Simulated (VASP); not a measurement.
# LaAgS2 (P4/nmm) in VASP: single point with PBEsol

Aim: the single point of LaAgS2 with PBEsol.

Everything below comes from runs of VASP 6.6.1. Logs are shortened: lines on timing, memory, paths and dates and some standing lists are left out, and cuts for length are marked.

## Step 1: The cell of the first run

The structure is tetragonal, space group P4/nmm (No. 129). The conventional cell has a = 3.925 Å, b = 3.925 Å, c = 11.620 Å, α = 90.00°, β = 90.00°, γ = 90.00°. Ag (site symmetry 4mm) has 6 S at 2.65 to 3.24 Å within 3.5 Å. Within 3.5 Å of S (site symmetry 4mm) lie 5 Ag at 2.65 to 2.78 Å and 1 La at 2.67 Å. Within 3.7 Å of S (site symmetry 4mm) lie 5 La at 2.85 to 3.06 Å and 1 Ag at 3.24 Å and 4 S at 3.69 Å. La (site symmetry 4mm) has 6 S at 2.67 to 3.06 Å within 3.5 Å.

## Step 2: Single point, PBEsol

The input, INCAR:

```
ALGO = Normal ; EDIFF = 1E-6
ENCUT = 630 ; GGA = PS
GGA_COMPAT = F ; ISIF = 2
ISMEAR = -1 ; LASPH = T
LCHARG = F ; LMAXMIX = 6
LREAL = F ; LWAVE = F
NBANDS = 52 ; NELM = 200
PREC = Accurate ; SIGMA = 0.03
```

The input, KPOINTS:

```
k-points
0
Gamma
  6 6 2
```

The input, POSCAR:

```
LaAgS2
1.0
    3.9251246421      0.0000000000      0.0000000000
    0.0000000000      3.9251246421      0.0000000000
    0.0000000000      0.0000000000     11.6200219778
Ag S La
2 4 2
Direct
    0.5000000000      0.0000000000      0.8839096531
    0.0000000000      0.5000000000      0.1160903469
    0.5000000000      0.0000000000      0.1118632086
    0.0000000000      0.5000000000      0.3950822735
    0.5000000000      0.0000000000      0.6049177265
    0.0000000000      0.5000000000      0.8881367914
    0.5000000000      0.0000000000      0.3412852753
    0.0000000000      0.5000000000      0.6587147247
```

Potentials or basis: VASP PAW PBE potentials, release 64 (Ag_sv_GW, S, La).

Started as:

```bash
$ cat potpaw_PBE.64/Ag_sv_GW/POTCAR potpaw_PBE.64/S/POTCAR potpaw_PBE.64/La/POTCAR > POTCAR
$ mpirun -np 1 vasp_std > vasp.out
```

OUTCAR:

```text
EDIFF = 1E-6
   ENCUT = 630
   GGA = PS
   ISIF = 2
   ISMEAR = -1
   LASPH = T
   LREAL = F
   NELM = 200
   PREC = Accurate

 ion  position               nearest neighbor table
   1  0.500  0.000  0.884-   3 2.65
   2  0.000  0.500  0.116-   6 2.65
   3  0.500  0.000  0.112-   1 2.65   7 2.67
   4  0.000  0.500  0.395-   7 2.85   7 2.85   7 2.85   7 2.85   8 3.06
   5  0.500  0.000  0.605-   8 2.85   8 2.85   8 2.85   8 2.85   7 3.06
   6  0.000  0.500  0.888-   2 2.65   8 2.67
   7  0.500  0.000  0.341-   3 2.67   4 2.85   4 2.85   4 2.85   4 2.85   5 3.06
   8  0.000  0.500  0.659-   6 2.67   5 2.85   5 2.85   5 2.85   5 2.85   4 3.06

  LATTYP: Found a simple tetragonal cell.
 ALAT       =     3.9251246421
 C/A-ratio  =     2.9604211426

  Lattice vectors:

 A1 = (   3.9251246421,   0.0000000000,   0.0000000000)
 A2 = (   0.0000000000,   3.9251246421,   0.0000000000)
 A3 = (   0.0000000000,   0.0000000000,  11.6200219778)

Analysis of symmetry for initial positions (statically):
=====================================================================
 Subroutine PRICEL returns:
 Original cell was already a primitive cell.

 Routine SETGRP: Setting up the symmetry group for a
 simple tetragonal supercell.

 Subroutine GETGRP returns: Found 16 space group operations
 (whereof  8 operations were pure point group operations)
 out of a pool of 16 trial point group operations.

The static configuration has the point symmetry D_2d.
 The point group associated with its full space group is D_4h.

Analysis of symmetry for dynamics (positions and initial velocities):
=====================================================================
 Subroutine PRICEL returns:
 Original cell was already a primitive cell.

 Routine SETGRP: Setting up the symmetry group for a
 simple tetragonal supercell.

 Subroutine GETGRP returns: Found 16 space group operations
 (whereof  8 operations were pure point group operations)
 out of a pool of 16 trial point group operations.

The dynamic configuration has the point symmetry D_2d.
 The point group associated with its full space group is D_4h.

 Subroutine INISYM returns: Found 16 space group operations
 (whereof  8 operations are pure point group operations),
 and found     1 'primitive' translations

----------------------------------------------------------------------------------------

                                     Primitive cell

  volume of cell :     179.0251

  direct lattice vectors                    reciprocal lattice vectors
     3.925124642  0.000000000  0.000000000     0.254768980  0.000000000  0.000000000
     0.000000000  3.925124642  0.000000000     0.000000000  0.254768980  0.000000000
     0.000000000  0.000000000 11.620021978     0.000000000  0.000000000  0.086058357

  length of vectors
     3.925124642  3.925124642 11.620021978     0.254768980  0.254768980  0.086058357

  position of ions in fractional coordinates (direct lattice)
     0.500000000  0.000000000  0.883909653
     0.000000000  0.500000000  0.116090347
     0.500000000  0.000000000  0.111863209
     0.000000000  0.500000000  0.395082274
     0.500000000  0.000000000  0.604917726
     0.000000000  0.500000000  0.888136791
     0.500000000  0.000000000  0.341285275
     0.000000000  0.500000000  0.658714725

  ion indices of the primitive-cell ions
   primitive index   ion index
                 1           1
                 2           2
                 3           3
                 4           4
                 5           5
                 6           6
                 7           7
                 8           8

----------------------------------------------------------------------------------------

 KPOINTS: k-points

Automatic generation of k-mesh.
 Grid dimensions read from file:
 generate k-points for:    6    6    2

 Generating k-lattice:

  Cartesian coordinates                     Fractional coordinates (reciprocal lattice)
     0.042461497  0.000000000  0.000000000     0.166666667  0.000000000  0.000000000
     0.000000000  0.042461497  0.000000000     0.000000000  0.166666667  0.000000000
     0.000000000  0.000000000  0.043029179     0.000000000  0.000000000  0.500000000

  Length of vectors
     0.042461497  0.042461497  0.043029179

  Shift w.r.t. Gamma in fractional coordinates (k-lattice)
     0.000000000  0.000000000  0.000000000

 Subroutine IBZKPT returns following result:
 ===========================================

 Found     20 irreducible k-points:

 Following reciprocal coordinates:
            Coordinates               Weight
  0.000000  0.000000  0.000000      1.000000
  0.166667  0.000000  0.000000      4.000000
  0.333333  0.000000  0.000000      4.000000
  0.500000  0.000000  0.000000      2.000000
  0.166667  0.166667  0.000000      4.000000
  0.333333  0.166667  0.000000      8.000000
[... 12 lines left out ...]
  0.500000  0.333333  0.500000      4.000000
  0.500000  0.500000  0.500000      1.000000
   k-points           NKPTS =     20   k-points in BZ     NKDIM =     20   number of bands    NBANDS=     52
   number of dos      NEDOS =    301   number of ions     NIONS =      8
   total plane-waves  NPLWV =  98304
   dimension x,y,z NGX =    32 NGY =   32 NGZ =   96
   dimension x,y,z NGXF=    64 NGYF=   64 NGZF=  192
   ions per type =               2   4   2
   NGX,Y,Z   is equivalent  to a cutoff of  13.55, 13.55, 13.73 a.u.
   NGXF,Y,Z  is equivalent  to a cutoff of  27.11, 27.11, 27.47 a.u.
 SYSTEM =  unknown system
   PREC   = accura    normal or accurate (medium, high low for compatibility)
   ISTART =      0    job   : 0-new  1-cont  2-samecut
   ICHARG =      2    charge: 1-file 2-atom 10-const
   ISPIN  =      1    spin polarized calculation?
   LNONCOLLINEAR =      F non collinear calculations
   LSORBIT =      F    spin-orbit coupling
   LASPH  =      T    aspherical Exc in radial PAW
   ENCUT  =  630.0 eV  46.30 Ry    6.80 a.u.   8.03  8.03 23.78*2*pi/ulx,y,z
   NELM   =    200;   NELMIN=  2; NELMDL= -5     # of ELM steps
   EDIFF  = 0.1E-05   stopping-criterion for ELM
   LREAL  =      F    real-space projection
   EDIFFG = 0.1E-04   stopping-criterion for IOM
   NSW    =      0    number of steps for IOM
   IBRION =     -1    ionic relax: 0-MD 1-quasi-New 2-CG
   NFREE  =      0    steps in history (QN), initial steepest desc. (CG)
   ISIF   =      2    stress and relaxation
   ISYM   =      2    0-nonsym 1-usesym 2-fastsym
   POTIM  = 0.5000    time-step for ionic-motion
   TEBEG  =    0.0;   TEEND  =   0.0 temperature during run
   PSTRESS=    0.0 pullay stress
   NELECT =      84.0000    total number of electrons
   NUPDOWN=      -1.0000    fix difference up-down
   EMIN   =  10.00;   EMAX   =-10.00  energy-range for DOS
   EFERMI =   0.00;   METHOD = LEGACY
   ISMEAR =    -1;   SIGMA  =   0.03  broadening in eV -4-tet -1-fermi 0-gaus
   EFERMI_NEDOS =   21; number of points for ismear=-14 and -15
   IALGO  =     38    algorithm
   IMIX   =      4    mixing-type and parameters
     AMIX     =   0.40;   BMIX     =  1.00
     AMIX_MAG =   1.60;   BMIX_MAG =  1.00
  volume/ion in A,a.u.               =      22.38       151.02
  Fermi-wavevector in a.u.,A,eV,Ry     =   1.272126  2.403969 22.018355  1.618303
  Thomas-Fermi vector in A             =   2.405021
   LORBIT       =      0    0 simple, 1 ext, 2 COOP (PROOUT), +10 PAW based schemes
   GGA     = PS    functional components
   LHFCALC =     F    Hartree Fock is set to
   AEXX    =    0.0000 exact exchange contribution
   IVDW    =     0    specifies the selected vdW correction
   LEPSILON=     F    determine dielectric tensor
   LRPA    =     F    only Hartree local field effects (RPA)
 non-spin polarized calculation
  energy-cutoff  :      630.00
  volume of cell :      179.03
 maximum number of plane-waves:      6488
   NGX = 17   NGY = 17   NGZ = 47

 number of electron      84.0000023 magnetization

 Free energy of the ion-electron system (eV)
  ---------------------------------------------------
  ext. energy  EPLUGINS =         0.00000000
  ---------------------------------------------------
  free energy    TOTEN  =       -40.47611974 eV

  energy without entropy =      -40.47059263  energy(sigma->0) =      -40.47335619

 E-fermi :   6.6153     XC(G=0): -10.4769

 val. band max:        6.6152195685   @ k =   0.3333   0.0000   0.0000
 cond. band min:       6.9291346098   @ k =   0.1667   0.0000   0.0000
 fundamental gap:      0.3139150413
 Fermi energy:         6.6153336559

 k-point     1 :       0.0000    0.0000    0.0000
  band No.  band energies     occupation
      1     -84.2674      2.00000
      2     -84.2673      2.00000
      3     -47.7915      2.00000
      4     -47.7899      2.00000
      5     -47.7798      2.00000
      6     -47.7798      2.00000
[... 44 lines left out ...]
     51       9.0530      0.00000
     52       9.1843      0.00000

 k-point     2 :       0.1667    0.0000    0.0000
  band No.  band energies     occupation
      1     -84.2674      2.00000
      2     -84.2673      2.00000
      3     -47.7914      2.00000
      4     -47.7900      2.00000
      5     -47.7801      2.00000
      6     -47.7797      2.00000
[... 44 lines left out ...]
     51       9.1676      0.00000
     52       9.4281      0.00000

 k-point     3 :       0.3333    0.0000    0.0000
  band No.  band energies     occupation
      1     -84.2674      2.00000
      2     -84.2673      2.00000
      3     -47.7911      2.00000
      4     -47.7903      2.00000
      5     -47.7806      2.00000
      6     -47.7803      2.00000
[... 44 lines left out ...]
     51       9.3281      0.00000
     52       9.3303      0.00000
[... 826 lines left out ...]
 k-point    19 :       0.5000    0.3333    0.5000
  band No.  band energies     occupation
      1     -84.2673      2.00000
      2     -84.2673      2.00000
      3     -47.7906      2.00000
      4     -47.7906      2.00000
      5     -47.7810      2.00000
      6     -47.7810      2.00000
[... 44 lines left out ...]
     51       9.2572      0.00000
     52       9.2614      0.00000

 k-point    20 :       0.5000    0.5000    0.5000
  band No.  band energies     occupation
      1     -84.2673      2.00000
      2     -84.2673      2.00000
      3     -47.7905      2.00000
      4     -47.7905      2.00000
      5     -47.7812      2.00000
      6     -47.7812      2.00000
[... 44 lines left out ...]
     51       9.2832      0.00000
     52       9.4406      0.00000

------------------------ aborting loop because EDIFF is reached ----------------------------------------

  FORCE on cell =-STRESS in cart. coord.  units (eV):
  Direction    XX          YY          ZZ          XY          YZ          ZX
  --------------------------------------------------------------------------------------
  -------------------------------------------------------------------------------------
  Total       -0.1161148     -0.1161148      0.0129092      0.0000000     -0.0000000      0.0000000
  in kB       -1.0391645     -1.0391645      0.1155302      0.0000000     -0.0000000      0.0000000
  external PRESSURE =      -0.6542663 kB  Pullay stress =       0.0000000 kB

 VOLUME and BASIS-vectors are now :
 -----------------------------------------------------------------------------
  energy-cutoff  :      630.00
  volume of cell :      179.03
      direct lattice vectors                 reciprocal lattice vectors
     3.925124642  0.000000000  0.000000000     0.254768980  0.000000000  0.000000000
     0.000000000  3.925124642  0.000000000     0.000000000  0.254768980  0.000000000
     0.000000000  0.000000000 11.620021978     0.000000000  0.000000000  0.086058357

 POSITION                                       TOTAL-FORCE (eV/Angst)
 -----------------------------------------------------------------------------------
      1.96256      0.00000     10.27105        -0.000000      0.000000     -0.009551
      0.00000      1.96256      1.34897        -0.000000     -0.000000      0.009551
      1.96256      0.00000      1.29985        -0.000000     -0.000000     -0.001444
      0.00000      1.96256      4.59086        -0.000000      0.000000     -0.002498
      1.96256      0.00000      7.02916        -0.000000      0.000000      0.002498
      0.00000      1.96256     10.32017        -0.000000      0.000000      0.001444
      1.96256      0.00000      3.96574         0.000000      0.000000      0.001934
      0.00000      1.96256      7.65428        -0.000000      0.000000     -0.001934
 -----------------------------------------------------------------------------------
    total drift:                                0.000000      0.000000      0.000000

  FREE ENERGIE OF THE ION-ELECTRON SYSTEM (eV)
  ---------------------------------------------------
  free  energy   TOTEN  =       -40.4761197390 eV

  energy  without entropy=      -40.4705926346  energy(sigma->0) =      -40.47335619
```

Run time: 14 min. Hardware: 1 thread of Intel Xeon Platinum 8259CL at 2.50GHz (Skylake/Cascade Lake), shared host; peak memory 0.48 GiB.

What came out:

```yaml
Free_energy: -40.4761 eV
Pressure: -0.1 GPa
Largest_force: 0.010 eV/Å
Band_gap_on_the_k_mesh: zero (bands 42 and 43 overlap by 1.19 eV)
```

Forces in eV/Å, atoms in the order of the input:
```
Ag   0.000  0.000 -0.010
Ag   0.000  0.000  0.010
S    0.000  0.000 -0.001
S    0.000  0.000 -0.002
S    0.000  0.000  0.002
S    0.000  0.000  0.001
La   0.000  0.000  0.002
La   0.000  0.000 -0.002
```

Levels at points of the mesh, in eV from the Fermi level:
| k point | band 38 | band 39 | band 40 | band 41 | band 42 | band 43 | band 44 | band 45 | band 46 | band 47 |
| --- | --- | --- | --- | --- | --- | --- | --- | --- | --- | --- |
| (0.00, 0.00, 0.00) | -2.02 | -2.02 | -1.41 | -1.34 | -1.34 | -0.85 | -0.33 | 0.79 | 1.43 | 2.27 |
| (0.50, 0.00, 0.00) | -2.26 | -1.17 | -1.17 | 0.33 | 0.33 | 1.88 | 1.88 | 2.18 | 2.18 | 2.33 |
| (0.50, 0.50, 0.00) | -2.57 | -2.16 | -2.16 | -1.90 | -1.90 | 1.39 | 1.39 | 1.71 | 1.71 | 2.43 |
| (0.00, 0.00, 0.50) | -2.00 | -2.00 | -1.43 | -1.33 | -1.33 | -0.85 | -0.33 | 1.33 | 1.61 | 2.27 |
| (0.50, 0.00, 0.50) | -2.59 | -0.62 | -0.62 | 0.34 | 0.34 | 1.81 | 1.81 | 2.17 | 2.17 | 2.21 |
| (0.50, 0.50, 0.50) | -2.42 | -2.27 | -2.27 | -1.82 | -1.82 | 1.70 | 1.70 | 1.74 | 1.74 | 2.42 |

Caveat: the PAW data sets were made with another functional, which shifts forces and pressure a little; spin-orbit coupling is left out, which moves the levels of the heavy elements.

The gap in the log of VASP goes by the Fermi energy; the results here count the filled bands.